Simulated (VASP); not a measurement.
# Al3BN2 (P6/mmm) in VASP: a series of runs

The runs below take Al3BN2 through single point, relaxation of cell and atoms, with PBE.

Everything below comes from runs of VASP 6.6.1. Logs are shortened: lines on timing, memory, paths and dates and some standing lists are left out, and cuts for length are marked.

### Step 1. The cell of the first run

Symmetry: P6/mmm, No. 191, hexagonal system. Conventional cell: a = 5.131 Å, b = 5.131 Å, c = 2.714 Å, α = 90.00°, β = 90.00°, γ = 120.00°. Al (site symmetry mmm) has 4 N at 2.01 Å and 2 B at 2.57 Å and 6 Al at 2.57 to 2.71 Å within 2.8 Å. Within 3.4 Å of B (site symmetry 6/mmm) lie 6 Al at 2.57 Å and 2 B at 2.71 Å and 12 N at 3.26 Å. N (site symmetry -6m2) has 6 Al at 2.01 Å and 2 N at 2.71 Å within 2.8 Å.

The cell was generated, and may not be a known phase.

### Step 2. Single point, PBE

Input file INCAR:

```
ALGO = Normal
EDIFF = 1E-6
ENCUT = 520
GGA = PE
ISIF = 2
ISMEAR = 0
LASPH = T
LCHARG = T
LELF = T
LREAL = F
LVHAR = T
LWAVE = F
NBANDS = 20
NELM = 80
PREC = Accurate
SIGMA = 0.1
```

Input file KPOINTS:

```
k-points
0
Gamma
  6 6 6
```

Input file POSCAR:

```
Al3BN2
1.0
    5.1311970867      0.0000000000      0.0000000000
   -2.5655985433      4.4437470290      0.0000000000
    0.0000000000      0.0000000000      2.7141022350
Al B N
3 1 2
Direct
    0.5000000000      0.0000000000      0.5000000000
    0.0000000000      0.5000000000      0.5000000000
    0.5000000000      0.5000000000      0.5000000000
    0.0000000000      0.0000000000      0.5000000000
    0.3333333333      0.6666666667      0.0000000000
    0.6666666667      0.3333333333      0.0000000000
```

Potentials or basis: VASP PAW PBE potentials, release 64 (Al, B, N).

Command:

```bash
cat potpaw_PBE.64/Al/POTCAR potpaw_PBE.64/B/POTCAR potpaw_PBE.64/N/POTCAR > POTCAR
mpirun -np 1 vasp_std > vasp.out
```

OUTCAR:

```text
EDIFF = 1E-6
   ENCUT = 520
   GGA = PE
   ISIF = 2
   ISMEAR = 0
   LASPH = T
   LREAL = F
   NELM = 80
   PREC = Accurate

 ion  position               nearest neighbor table
   1  0.500  0.000  0.500-   5 2.01   6 2.01   5 2.01   6 2.01   4 2.57   4 2.57   3 2.57   3 2.57
                             2 2.57   2 2.57
   2  0.000  0.500  0.500-   5 2.01   6 2.01   5 2.01   6 2.01   3 2.57   3 2.57   4 2.57   4 2.57
                             1 2.57   1 2.57
   3  0.500  0.500  0.500-   5 2.01   6 2.01   5 2.01   6 2.01   2 2.57   2 2.57   1 2.57   1 2.57
                             4 2.57   4 2.57
   4  0.000  0.000  0.500-   1 2.57   1 2.57   2 2.57   2 2.57   3 2.57   3 2.57
   5  0.333  0.667  0.000-   2 2.01   2 2.01   1 2.01   1 2.01   3 2.01   3 2.01
   6  0.667  0.333  0.000-   2 2.01   2 2.01   1 2.01   1 2.01   3 2.01   3 2.01

  LATTYP: Found a hexagonal cell.
 ALAT       =     5.1311970867
 C/A-ratio  =     0.5289413346

  Lattice vectors:

 A1 = (   5.1311970867,   0.0000000000,   0.0000000000)
 A2 = (  -2.5655985433,   4.4437470290,   0.0000000000)
 A3 = (   0.0000000000,   0.0000000000,   2.7141022350)

Analysis of symmetry for initial positions (statically):
=====================================================================
 Subroutine PRICEL returns:
 Original cell was already a primitive cell.

 Routine SETGRP: Setting up the symmetry group for a
 hexagonal supercell.

 Subroutine GETGRP returns: Found 24 space group operations
 (whereof 24 operations were pure point group operations)
 out of a pool of 24 trial point group operations.

The static configuration has the point symmetry D_6h.

Analysis of symmetry for dynamics (positions and initial velocities):
=====================================================================
 Subroutine PRICEL returns:
 Original cell was already a primitive cell.

 Routine SETGRP: Setting up the symmetry group for a
 hexagonal supercell.

 Subroutine GETGRP returns: Found 24 space group operations
 (whereof 24 operations were pure point group operations)
 out of a pool of 24 trial point group operations.

The dynamic configuration has the point symmetry D_6h.

 Subroutine INISYM returns: Found 24 space group operations
 (whereof 24 operations are pure point group operations),
 and found     1 'primitive' translations

----------------------------------------------------------------------------------------

                                     Primitive cell

  volume of cell :      61.8863

[... 95 lines left out ...]
   NELM   =     80;   NELMIN=  2; NELMDL= -5     # of ELM steps
   EDIFF  = 0.1E-05   stopping-criterion for ELM
   LREAL  =      F    real-space projection
   EDIFFG = 0.1E-04   stopping-criterion for IOM
   NSW    =      0    number of steps for IOM
   IBRION =     -1    ionic relax: 0-MD 1-quasi-New 2-CG
   NFREE  =      0    steps in history (QN), initial steepest desc. (CG)
   ISIF   =      2    stress and relaxation
   ISYM   =      2    0-nonsym 1-usesym 2-fastsym
   POTIM  = 0.5000    time-step for ionic-motion
   TEBEG  =    0.0;   TEEND  =   0.0 temperature during run
   PSTRESS=    0.0 pullay stress
   NELECT =      22.0000    total number of electrons
   NUPDOWN=      -1.0000    fix difference up-down
   EMIN   =  10.00;   EMAX   =-10.00  energy-range for DOS
   EFERMI =   0.00;   METHOD = LEGACY
   ISMEAR =     0;   SIGMA  =   0.10  broadening in eV -4-tet -1-fermi 0-gaus
   EFERMI_NEDOS =   21; number of points for ismear=-14 and -15
   IALGO  =     38    algorithm
   IMIX   =      4    mixing-type and parameters
     AMIX     =   0.40;   BMIX     =  1.00
     AMIX_MAG =   1.60;   BMIX_MAG =  1.00
  volume/ion in A,a.u.               =      10.31        69.60
  Fermi-wavevector in a.u.,A,eV,Ry     =   1.159714  2.191542 18.298980  1.344937
  Thomas-Fermi vector in A             =   2.296304
   LORBIT       =      0    0 simple, 1 ext, 2 COOP (PROOUT), +10 PAW based schemes
   GGA     = PE    functional components
   LHFCALC =     F    Hartree Fock is set to
   AEXX    =    0.0000 exact exchange contribution
   IVDW    =     0    specifies the selected vdW correction
   LEPSILON=     F    determine dielectric tensor
   LRPA    =     F    only Hartree local field effects (RPA)
 non-spin polarized calculation
 Gauss-broadening in eV      SIGMA  =   0.10
  energy-cutoff  :      520.00
  volume of cell :       61.89
 maximum number of plane-waves:      1696
 NGX is ok and might be reduce to    40

 number of electron      22.0000003 magnetization

 Free energy of the ion-electron system (eV)
  ---------------------------------------------------
  ext. energy  EPLUGINS =         0.00000000
  ---------------------------------------------------
  free energy    TOTEN  =       -35.50160953 eV

  energy without entropy =      -35.48360983  energy(sigma->0) =      -35.49260968

 E-fermi :   8.0680     XC(G=0): -11.2100

 val. band max:        8.0646279618   @ k =   0.1667  -0.0000   0.1667
 cond. band min:       8.1633942988   @ k =   0.0000   0.0000   0.0000
 fundamental gap:      0.0987663370
 Fermi energy:         8.0679684443

 k-point     1 :       0.0000    0.0000    0.0000
  band No.  band energies     occupation
      1      -9.6166      2.00000
      2      -7.7746      2.00000
      3       0.4799      2.00000
      4       0.4799      2.00000
      5       1.4743      2.00000
      6       2.3749      2.00000
[... 541 lines left out ...]
     19      16.7925      0.00000
     20      17.7094      0.00000

 [... further k-points ...]
[... 5 lines left out ...]
  --------------------------------------------------------------------------------------
  -------------------------------------------------------------------------------------
  Total       -0.0328707     -0.0328707     -0.0537129     -0.0000000      0.0000000     -0.0000000
  in kB       -0.8509917     -0.8509917     -1.3905775     -0.0000000      0.0000000     -0.0000000
  external PRESSURE =      -1.0308536 kB  Pullay stress =       0.0000000 kB

 VOLUME and BASIS-vectors are now :
 -----------------------------------------------------------------------------
  energy-cutoff  :      520.00
  volume of cell :       61.89
      direct lattice vectors                 reciprocal lattice vectors
     5.131197087  0.000000000  0.000000000     0.194886297  0.112517656  0.000000000
    -2.565598543  4.443747029  0.000000000     0.000000000  0.225035312  0.000000000
     0.000000000  0.000000000  2.714102235     0.000000000  0.000000000  0.368445959

 POSITION                                       TOTAL-FORCE (eV/Angst)
 -----------------------------------------------------------------------------------
      2.56560      0.00000      1.35705        -0.000000      0.000000      0.000000
     -1.28280      2.22187      1.35705        -0.000000      0.000000      0.000000
      1.28280      2.22187      1.35705        -0.000000      0.000000      0.000000
      0.00000      0.00000      1.35705        -0.000000      0.000000      0.000000
     -0.00000      2.96250      0.00000        -0.000000      0.000000     -0.000000
      2.56560      1.48125      0.00000         0.000000      0.000000      0.000000
 -----------------------------------------------------------------------------------
    total drift:                                0.000000     -0.000000      0.000000

  FREE ENERGIE OF THE ION-ELECTRON SYSTEM (eV)
  ---------------------------------------------------
  free  energy   TOTEN  =       -35.5016095261 eV

  energy  without entropy=      -35.4836098323  energy(sigma->0) =      -35.49260968
```

stdout:

```text
POSCAR found type information on POSCAR AlB N
 POSCAR found :  3 types and       6 ions
 scaLAPACK will be used
 LDA part: xc-table for (Slater+PW92), standard interpolation
 POSCAR, INCAR and KPOINTS ok, starting setup
 FFT: planning ... GRIDC
 FFT: planning ... GRID_SOFT
 FFT: planning ... GRID
 WAVECAR not read
 entering main loop
```

Wall time 18 s (1 thread of Intel Xeon Platinum 8488C (Sapphire Rapids), shared host); peak memory 0.19 GiB.

What came out:

```yaml
Free_energy: -35.5016 eV
Pressure: -0.1 GPa
Band_gap_on_the_k_mesh: zero (bands 11 and 12 overlap by 1.06 eV)
```

Levels at points of the mesh, in eV from the Fermi level:
```csv
k point,band 7,band 8,band 9,band 10,band 11,band 12,band 13,band 14,band 15,band 16
"(0.00, 0.00, 0.00)",-5.69,-2.81,-2.43,0.10,0.10,3.54,6.31,6.42,6.86,6.86
"(0.50, 0.00, 0.00)",-4.02,-2.68,-2.56,-1.18,-0.59,2.90,5.64,5.68,6.04,6.64
"(0.00, 0.00, 0.50)",-3.21,-3.21,-3.05,-0.92,-0.92,-0.92,1.61,1.61,6.79,6.79
"(0.50, 0.00, 0.50)",-4.42,-3.57,-2.63,-1.73,-0.19,0.33,4.67,4.80,6.17,6.38
```

Caveat: the k points lie up to 0.39 Å⁻¹ apart, too coarse for converged energies and pressures of a metal.

(Part 1 of 2 ends here.)

The gap in the log of VASP goes by the Fermi energy; the results here count the filled bands.